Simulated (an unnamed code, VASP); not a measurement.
Two plane-wave programs on Mg3BiSb

```
Mg Sb Bi
1.0
     4.63011    0.00000    0.00000
     0.00000    4.63011    0.00000
     0.00000    0.00000    6.95307
Mg Sb Bi
3 1 1
Direct
  0.50000 0.50000 0.00973
  0.00000 0.50000 0.38064
  0.50000 0.00000 0.38064
  0.50000 0.50000 0.60843
  0.00000 0.00000 0.08057
```

Alike in both runs: functional PBE; k mesh 4 × 4 × 4; occupations gaussian, width 0.1 eV; no spin polarisation.

The unnamed code relaxed the structure, and its values are those at the end. VASP's run is a single point on that final structure, the one shown.

|  | VASP | unnamed code |
| --- | --- | --- |
| version | VASP 6.6.1 | unnamed code |
| potentials or method | VASP PAW PBE potentials, release 64 (Mg, Sb, Bi_d) | scalar-relativistic, plane waves, PAW |
| plane-wave cutoff (eV) | 520 | 420 |
| valence electrons in the cell | 26 | 60 |

VASP gave:

| Quantity | Value |
| --- | --- |
| gap on the k mesh at the Fermi level (eV) | none |
| pressure (GPa) | 0.0 |
| rms of the force components (eV/Å) | 0.009 |

Problem. What did the unnamed code give for the same quantities?

Solution. gap on the k mesh at the Fermi level (eV): none; pressure (GPa): 0.1; rms of the force components (eV/Å): 0.013.

A gap of «none» marks a metal or a gap that the smearing closes. With one functional, cell and mesh, what is left measures potentials, basis and numerics. VASP's potentials hold 26 valence electrons a cell and the unnamed code's 60, so a difference there can come from the potentials and not from the codes.

Spin-orbit coupling is off throughout.

Cost of the runs:

- unnamed code: 115 s of wall time on 1 thread of an Arm Neoverse V2, started by `dft run input.yaml --threads 1 --pin off --max-ram 2560MiB --backend cpu --events-out ev --progress --plain --runs-dir out`.

Each time is that of a single run on a shared host, so it is rough. The unnamed code's time covers its whole relaxation, of 16 steps. The unnamed code was a development build. These times show the scale of the cost.
